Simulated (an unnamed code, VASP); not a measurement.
# Mg5CdTe6 in VASP and in the unnamed code

INCAR

```
  PREC = Accurate
  ENCUT = 520
  EDIFF = 1E-6
  ISMEAR = 0
  SIGMA = 0.1
  LREAL = False
  LASPH = True
  NELM = 60
  ALGO = Normal
  ISIF = 2
  LWAVE = False
  LCHARG = False
  GGA = PE
  NBANDS = 41
```

The input KPOINTS:

```
regular mesh
0
Gamma
  6 6 1
```

Contents of POSCAR:

```
Mg5CdTe6
1.0
    4.2573003000      0.0000000000      0.0000000000
   -2.1286501000      3.6869302000      0.0000000000
    0.0000000000      0.0000000000     20.7418842000
Mg Cd Te
5 1 6
Direct
    0.0000000000      0.0000000000      0.3345350000
    0.0000000000      0.0000000000      0.6654650000
    0.0000000000      0.0000000000      0.8311000000
    0.0000000000      0.0000000000      0.1689000000
    0.0000000000      0.0000000000      0.5000000000
    0.0000000000      0.0000000000      0.0000000000
    0.3333333000      0.6666667000      0.9127610000
    0.3333333000      0.6666667000      0.2518850000
    0.3333333000      0.6666667000      0.5827520000
    0.6666667000      0.3333333000      0.0872390000
    0.6666667000      0.3333333000      0.4172480000
    0.6666667000      0.3333333000      0.7481150000
```

Input for the unnamed code:

```yaml
crystal:
  lattice:
    - [4.2573003, 0.0, 0.0]
    - [-2.1286501, 3.6869302, 0.0]
    - [0.0, 0.0, 20.7418842]
  atoms:
    - { symbol: Mg, position: [0.0, 0.0, 0.334535] }
    - { symbol: Mg, position: [0.0, 0.0, 0.665465] }
    - { symbol: Mg, position: [0.0, 0.0, 0.8311] }
    - { symbol: Mg, position: [0.0, 0.0, 0.1689] }
    - { symbol: Mg, position: [0.0, 0.0, 0.5] }
    - { symbol: Cd, position: [0.0, 0.0, 0.0] }
    - { symbol: Te, position: [0.3333333, 0.6666667, 0.912761] }
    - { symbol: Te, position: [0.3333333, 0.6666667, 0.251885] }
    - { symbol: Te, position: [0.3333333, 0.6666667, 0.582752] }
    - { symbol: Te, position: [0.6666667, 0.3333333, 0.087239] }
    - { symbol: Te, position: [0.6666667, 0.3333333, 0.417248] }
    - { symbol: Te, position: [0.6666667, 0.3333333, 0.748115] }
basis:
  ecutwfc: 420
kpoints:
  mp_grid: { grid: [6, 6, 1] }
hamiltonian:
  xc: pbe
scf:
  occupations: { method: gaussian, width: 0.1 }
  lower_state_search: "off"
output:
  forces: true
  stress: true
  eigenvalues: true
```

Alike in both runs: task single point; functional PBE; k mesh 6 × 6 × 1; occupations gaussian, width 0.1 eV; no spin polarisation.

|  | VASP | unnamed code |
| --- | --- | --- |
| version | VASP 6.6.1 | unnamed code |
| potentials or method | VASP PAW PBE potentials, release 64 (Mg, Cd, Te) | scalar-relativistic, plane waves, PAW |
| plane-wave cutoff (eV) | 520 | 420 |
| valence electrons in the cell | 58 | 166 |

```tsv
	VASP	unnamed code	unnamed code less VASP
gap on the k mesh at the Fermi level (eV)	0.45	0.47	+0.022
least direct gap on the mesh (eV)	1.27	1.28	+0.018
pressure (GPa)	0.0	0.0	+0.02
rms of the force components (eV/Å)	0.004	0.003	-0.0007
```

Atom by atom the forces differ by 0.005 eV/Å (rms over components). The functional is the same, so the differences come from potentials, cutoffs and numerics. VASP's potentials hold 58 valence electrons a cell and the unnamed code's 166, so a difference there can come from the potentials and not from the codes.

Neither program's run includes spin-orbit coupling.

Time and hardware:

- unnamed code: 4.1 s of wall time on 4 threads of an Intel Xeon Platinum 8259CL (Skylake/Cascade Lake), started by `dft run input.yaml --threads 4 --pin off --max-ram 8192MiB --backend cpu --events-out ev --progress --plain --runs-dir out`.

Each run was timed once on a host shared with other jobs, which can slow it. A run may also have computed things that aren't shown. The unnamed code was a development build. These times show the scale of the cost.
